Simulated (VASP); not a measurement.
# GaBAs2 (vca) (R3m) in VASP: single point with PBEsol

Aim: the single point of GaBAs2 (vca) with PBEsol.

Everything below comes from runs of VASP 6.6.1. Logs are shortened: lines on timing, memory, paths and dates and some standing lists are left out, and cuts for length are marked.

## 1. The cell of the first run

It takes space group R3m (No. 160, trigonal). The conventional cell has a = 3.688 Å, b = 3.688 Å, c = 36.131 Å, α = 90.00°, β = 90.00°, γ = 120.00°. Within 3.0 Å of B (site symmetry 3m) lie 4 As at 2.26 Å. B (site symmetry 3m) has 4 As at 2.26 Å within 3.0 Å. Within 3.0 Å of Ga (site symmetry 3m) lie 4 As at 2.26 Å. Within 3.0 Å of Ga (site symmetry 3m) lie 4 As at 2.26 Å. As (site symmetry 3m) has 4 B at 2.26 Å within 3.0 Å. As (site symmetry 3m) has 3 B at 2.26 Å and 1 Ga at 2.26 Å within 3.0 Å. Within 3.0 Å of As (site symmetry 3m) lie 4 Ga at 2.26 Å. As (site symmetry 3m) has 3 Ga at 2.26 Å and 1 B at 2.26 Å within 3.0 Å.

## 2. Single point, PBEsol

The input, INCAR:

```
SYSTEM = GaBAs2
PREC = Accurate ; ENCUT = 500
EDIFF = 1E-6 ; ISMEAR = 0
SIGMA = 0.1 ; LREAL = .False.
LASPH = .True. ; NELM = 120
ALGO = Normal ; ISIF = 2
LWAVE = .False. ; LCHARG = .False.
GGA = PS ; NBANDS = 36
GGA_COMPAT = .False.
```

The input, KPOINTS:

```
regular mesh
0
Gamma
  6 6 6
  0 0 0
```

The input, POSCAR:

```
GaBAs2
1.0
    0.0000000000      2.6075000000      2.6075000000
    2.6075000000      0.0000000000      2.6075000000
   10.4300000000     10.4300000000      0.0000000000
B Ga As
2 2 4
Direct
    0.0000000000      0.0000000000      0.0000000000
    0.0000000000      0.0000000000      0.2500000000
    0.0000000000      0.0000000000      0.5000000000
    0.0000000000      0.0000000000      0.7500000000
    0.2500000000      0.2500000000      0.0625000000
    0.2500000000      0.2500000000      0.3125000000
    0.2500000000      0.2500000000      0.5625000000
    0.2500000000      0.2500000000      0.8125000000
```

Potentials or basis: VASP PAW PBE potentials, release 64 (B, Ga_d, As).

Command:

```sh
cat potpaw_PBE.64/B/POTCAR potpaw_PBE.64/Ga_d/POTCAR potpaw_PBE.64/As/POTCAR > POTCAR
mpirun -np 1 vasp_std > vasp.out
```

OUTCAR:

```text
SYSTEM = GaBAs2
   PREC = Accurate
   ENCUT = 500
   EDIFF = 1E-6
   ISMEAR = 0
   LREAL = .False.
   LASPH = .True.
   NELM = 120
   ISIF = 2
   GGA = PS

 ion  position               nearest neighbor table
   1  0.000  0.000  0.000-   5 2.26   8 2.26   5 2.26   5 2.26
   2  0.000  0.000  0.250-   5 2.26   6 2.26   6 2.26   6 2.26
   3  0.000  0.000  0.500-   6 2.26   7 2.26   7 2.26   7 2.26
   4  0.000  0.000  0.750-   7 2.26   8 2.26   8 2.26   8 2.26
   5  0.250  0.250  0.062-   1 2.26   1 2.26   1 2.26   2 2.26
   6  0.250  0.250  0.312-   2 2.26   2 2.26   2 2.26   3 2.26
   7  0.250  0.250  0.562-   3 2.26   3 2.26   3 2.26   4 2.26
   8  0.250  0.250  0.812-   4 2.26   4 2.26   1 2.26   4 2.26

  LATTYP: Found a trigonal (rhomboedric) cell.
 ALAT       =    12.2302590937
 COS(alpha) =     0.9545454545

  Lattice vectors:

 A1 = (   7.8225000000,   7.8225000000,  -5.2150000000)
 A2 = (   7.8225000000,   5.2150000000,  -7.8225000000)
 A3 = (   5.2150000000,   7.8225000000,  -7.8225000000)

Analysis of symmetry for initial positions (statically):
=====================================================================
 Subroutine PRICEL returns:
 Original cell was already a primitive cell.

 Routine SETGRP: Setting up the symmetry group for a
 trigonal (rhombohedral) supercell.

 Subroutine GETGRP returns: Found  6 space group operations
 (whereof  6 operations were pure point group operations)
 out of a pool of 12 trial point group operations.

The static configuration has the point symmetry C_3v.

Analysis of symmetry for dynamics (positions and initial velocities):
=====================================================================
 Subroutine PRICEL returns:
 Original cell was already a primitive cell.

 Routine SETGRP: Setting up the symmetry group for a
 trigonal (rhombohedral) supercell.

 Subroutine GETGRP returns: Found  6 space group operations
 (whereof  6 operations were pure point group operations)
 out of a pool of 12 trial point group operations.

The dynamic configuration has the point symmetry C_3v.

 Subroutine INISYM returns: Found  6 space group operations
 (whereof  6 operations are pure point group operations),
 and found     1 'primitive' translations

----------------------------------------------------------------------------------------

                                     Primitive cell

  volume of cell :     141.8283

  direct lattice vectors                    reciprocal lattice vectors
     0.000000000  2.607500000  2.607500000    -0.191754554  0.191754554  0.191754554
     2.607500000  0.000000000  2.607500000     0.191754554 -0.191754554  0.191754554
    10.430000000 10.430000000  0.000000000     0.047938639  0.047938639 -0.047938639

  length of vectors
     3.687561864  3.687561864 14.750247456     0.332128630  0.332128630  0.083032158

  position of ions in fractional coordinates (direct lattice)
     0.000000000  0.000000000  0.000000000
     0.000000000  0.000000000  0.250000000
     0.000000000  0.000000000  0.500000000
     0.000000000  0.000000000  0.750000000
     0.250000000  0.250000000  0.062500000
     0.250000000  0.250000000  0.312500000
     0.250000000  0.250000000  0.562500000
     0.250000000  0.250000000  0.812500000

  ion indices of the primitive-cell ions
   primitive index   ion index
                 1           1
                 2           2
                 3           3
                 4           4
                 5           5
                 6           6
                 7           7
                 8           8

----------------------------------------------------------------------------------------

 KPOINTS: regular mesh

Automatic generation of k-mesh.
 Grid dimensions read from file:
 generate k-points for:    6    6    6

 Generating k-lattice:

  Cartesian coordinates                     Fractional coordinates (reciprocal lattice)
    -0.031959092  0.031959092  0.031959092     0.166666667  0.000000000  0.000000000
     0.031959092 -0.031959092  0.031959092     0.000000000  0.166666667  0.000000000
     0.007989773  0.007989773 -0.007989773     0.000000000  0.000000000  0.166666667

  Length of vectors
     0.055354772  0.055354772  0.013838693

  Shift w.r.t. Gamma in fractional coordinates (k-lattice)
     0.000000000  0.000000000  0.000000000

 Subroutine IBZKPT returns following result:
 ===========================================

 Found     32 irreducible k-points:

 Following reciprocal coordinates:
            Coordinates               Weight
  0.000000  0.000000  0.000000      1.000000
  0.166667  0.000000  0.000000      6.000000
  0.333333  0.000000  0.000000      6.000000
  0.500000  0.000000  0.000000      3.000000
  0.166667  0.166667  0.000000      6.000000
  0.333333  0.166667  0.000000     12.000000
[... 16 lines left out ...]
  0.500000  0.333333  0.166667     12.000000
 -0.333333  0.333333  0.166667      6.000000
 [... further k-points ...]
   k-points           NKPTS =     32   k-points in BZ     NKDIM =     32   number of bands    NBANDS=     36
   number of dos      NEDOS =    301   number of ions     NIONS =      8
   total plane-waves  NPLWV =  84672
   dimension x,y,z NGX =    28 NGY =   28 NGZ =  108
   dimension x,y,z NGXF=    56 NGYF=   56 NGZF=  216
   ions per type =               2   2   4
   NGX,Y,Z   is equivalent  to a cutoff of  12.62, 12.62, 12.17 a.u.
   NGXF,Y,Z  is equivalent  to a cutoff of  25.25, 25.25, 24.34 a.u.
 SYSTEM =  GaBAs2
   PREC   = accura    normal or accurate (medium, high low for compatibility)
   ISTART =      0    job   : 0-new  1-cont  2-samecut
   ICHARG =      2    charge: 1-file 2-atom 10-const
   ISPIN  =      1    spin polarized calculation?
   LNONCOLLINEAR =      F non collinear calculations
   LSORBIT =      F    spin-orbit coupling
   LASPH  =      T    aspherical Exc in radial PAW
   ENCUT  =  500.0 eV  36.75 Ry    6.06 a.u.   6.72  6.72 26.89*2*pi/ulx,y,z
   NELM   =    120;   NELMIN=  2; NELMDL= -5     # of ELM steps
   EDIFF  = 0.1E-05   stopping-criterion for ELM
   LREAL  =      F    real-space projection
   EDIFFG = 0.1E-04   stopping-criterion for IOM
   NSW    =      0    number of steps for IOM
   IBRION =     -1    ionic relax: 0-MD 1-quasi-New 2-CG
   NFREE  =      0    steps in history (QN), initial steepest desc. (CG)
   ISIF   =      2    stress and relaxation
   ISYM   =      2    0-nonsym 1-usesym 2-fastsym
   POTIM  = 0.5000    time-step for ionic-motion
   TEBEG  =    0.0;   TEEND  =   0.0 temperature during run
   PSTRESS=    0.0 pullay stress
   NELECT =      52.0000    total number of electrons
   NUPDOWN=      -1.0000    fix difference up-down
   EMIN   =  10.00;   EMAX   =-10.00  energy-range for DOS
   EFERMI =   0.00;   METHOD = LEGACY
   ISMEAR =     0;   SIGMA  =   0.10  broadening in eV -4-tet -1-fermi 0-gaus
   EFERMI_NEDOS =   21; number of points for ismear=-14 and -15
   IALGO  =     38    algorithm
   IMIX   =      4    mixing-type and parameters
     AMIX     =   0.40;   BMIX     =  1.00
     AMIX_MAG =   1.60;   BMIX_MAG =  1.00
  volume/ion in A,a.u.               =      17.73       119.64
  Fermi-wavevector in a.u.,A,eV,Ry     =   1.171714  2.214218 18.679626  1.372914
  Thomas-Fermi vector in A             =   2.308154
   LORBIT       =      0    0 simple, 1 ext, 2 COOP (PROOUT), +10 PAW based schemes
   GGA     = PS    functional components
   LHFCALC =     F    Hartree Fock is set to
   AEXX    =    0.0000 exact exchange contribution
   IVDW    =     0    specifies the selected vdW correction
   LEPSILON=     F    determine dielectric tensor
   LRPA    =     F    only Hartree local field effects (RPA)
 non-spin polarized calculation
 Gauss-broadening in eV      SIGMA  =   0.10
  energy-cutoff  :      500.00
  volume of cell :      141.83
 maximum number of plane-waves:      3638
   NGX = 13   NGY = 13   NGZ = 53

 number of electron      52.0000009 magnetization

 Free energy of the ion-electron system (eV)
  ---------------------------------------------------
  ext. energy  EPLUGINS =         0.00000000
  ---------------------------------------------------
  free energy    TOTEN  =       -39.65410802 eV

  energy without entropy =      -39.65410802  energy(sigma->0) =      -39.65410802

 E-fermi :   5.5251     XC(G=0): -10.2743

 val. band max:        5.0404836646   @ k =   0.0000   0.0000   0.0000
 cond. band min:       6.0814897280   @ k =   0.5000   0.0000   0.0000
 fundamental gap:      1.0410060634
 Fermi energy:         5.5250910839

 k-point     1 :       0.0000    0.0000    0.0000
  band No.  band energies     occupation
      1     -10.5624      2.00000
      2     -10.4065      2.00000
      3     -10.4030      2.00000
      4     -10.4030      2.00000
      5     -10.2749      2.00000
      6     -10.2749      2.00000
[... 28 lines left out ...]
     35       8.9548      0.00000
     36       9.6381      0.00000

 k-point     2 :       0.1667    0.0000    0.0000
  band No.  band energies     occupation
      1     -10.5756      2.00000
      2     -10.4281      2.00000
      3     -10.3963      2.00000
      4     -10.3874      2.00000
      5     -10.2917      2.00000
      6     -10.2674      2.00000
[... 28 lines left out ...]
     35       9.7449      0.00000
     36      10.0118      0.00000

 k-point     3 :       0.3333    0.0000    0.0000
  band No.  band energies     occupation
      1     -10.6155      2.00000
      2     -10.4356      2.00000
      3     -10.4167      2.00000
      4     -10.3605      2.00000
      5     -10.3022      2.00000
      6     -10.2584      2.00000
[... 28 lines left out ...]
     35      11.0799      0.00000
     36      11.1339      0.00000
[... 742 lines left out ...]
 k-point    23 :       0.5000    0.3333    0.1667
  band No.  band energies     occupation
      1     -10.6284      2.00000
      2     -10.4452      2.00000
      3     -10.4103      2.00000
      4     -10.3556      2.00000
      5     -10.3006      2.00000
      6     -10.2625      2.00000
[... 28 lines left out ...]
     35      10.3195      0.00000
     36      11.0660      0.00000

 k-point    24 :      -0.3333    0.3333    0.1667
  band No.  band energies     occupation
      1     -10.6303      2.00000
      2     -10.4450      2.00000
      3     -10.4066      2.00000
      4     -10.3565      2.00000
      5     -10.2890      2.00000
      6     -10.2757      2.00000
[... 28 lines left out ...]
     35      11.3195      0.00000
     36      11.5830      0.00000

 [... further k-points ...]
[... 5 lines left out ...]
  --------------------------------------------------------------------------------------
  -------------------------------------------------------------------------------------
  Total        3.9844814      3.9844814      3.9844814     -0.1042623      0.1042623      0.1042623
  in kB       45.0110819     45.0110819     45.0110819     -1.1778089      1.1778089      1.1778089
  external PRESSURE =      45.0110819 kB  Pullay stress =       0.0000000 kB

 VOLUME and BASIS-vectors are now :
 -----------------------------------------------------------------------------
  energy-cutoff  :      500.00
  volume of cell :      141.83
      direct lattice vectors                 reciprocal lattice vectors
     0.000000000  2.607500000  2.607500000    -0.191754554  0.191754554  0.191754554
     2.607500000  0.000000000  2.607500000     0.191754554 -0.191754554  0.191754554
    10.430000000 10.430000000  0.000000000     0.047938639  0.047938639 -0.047938639

 POSITION                                       TOTAL-FORCE (eV/Angst)
 -----------------------------------------------------------------------------------
      0.00000      0.00000      0.00000         0.056294      0.056294     -0.056294
      2.60750      2.60750      0.00000        -0.160204     -0.160204      0.160204
      5.21500      5.21500      0.00000        -0.027239     -0.027239      0.027239
      7.82250      7.82250      0.00000         0.215001      0.215001     -0.215001
      1.30375      1.30375      1.30375         0.027237      0.027237     -0.027237
      3.91125      3.91125      1.30375        -1.947274     -1.947274      1.947274
      6.51875      6.51875      1.30375        -0.032710     -0.032710      0.032710
      9.12625      9.12625      1.30375         1.868896      1.868896     -1.868896
 -----------------------------------------------------------------------------------
    total drift:                               -0.000041     -0.000041      0.000062

  FREE ENERGIE OF THE ION-ELECTRON SYSTEM (eV)
  ---------------------------------------------------
  free  energy   TOTEN  =       -39.6541080197 eV

  energy  without entropy=      -39.6541080197  energy(sigma->0) =      -39.65410802
```

It took 2.1 min on 1 thread of Intel Xeon Platinum 8375C at 2.90GHz (Ice Lake), shared host; peak memory 0.35 GiB.

What came out:

```yaml
Free_energy: -39.6541 eV
Pressure: 4.5 GPa
Largest_force: 3.373 eV/Å
Band_gap_on_the_k_mesh: 1.04 eV, indirect (least direct gap 1.14 eV)
```

Forces on the atoms (eV/Å):
```
B    0.056  0.056 -0.056
B   -0.160 -0.160  0.160
Ga  -0.027 -0.027  0.027
Ga   0.215  0.215 -0.215
As   0.027  0.027 -0.027
As  -1.947 -1.947  1.947
As  -0.033 -0.033  0.033
As   1.869  1.869 -1.869
```

Levels at points of the mesh, in eV from the valence-band top:
```tsv
k point	band 24	band 25	band 26	band 27	band 28	band 29
(0.00, 0.00, 0.00)	-0.10	0.00	0.00	1.14	1.42	1.99
(0.50, 0.00, 0.00)	-2.71	-1.61	-1.58	1.04	1.27	1.30
(0.00, 0.00, 0.50)	-0.62	-0.19	-0.19	1.16	1.52	2.07
(0.50, 0.00, 0.50)	-2.74	-2.09	-1.88	1.30	1.37	2.06
```

Caveat: the PAW data sets were made with another functional, which shifts forces and pressure a little. A k mesh can miss the band edges.
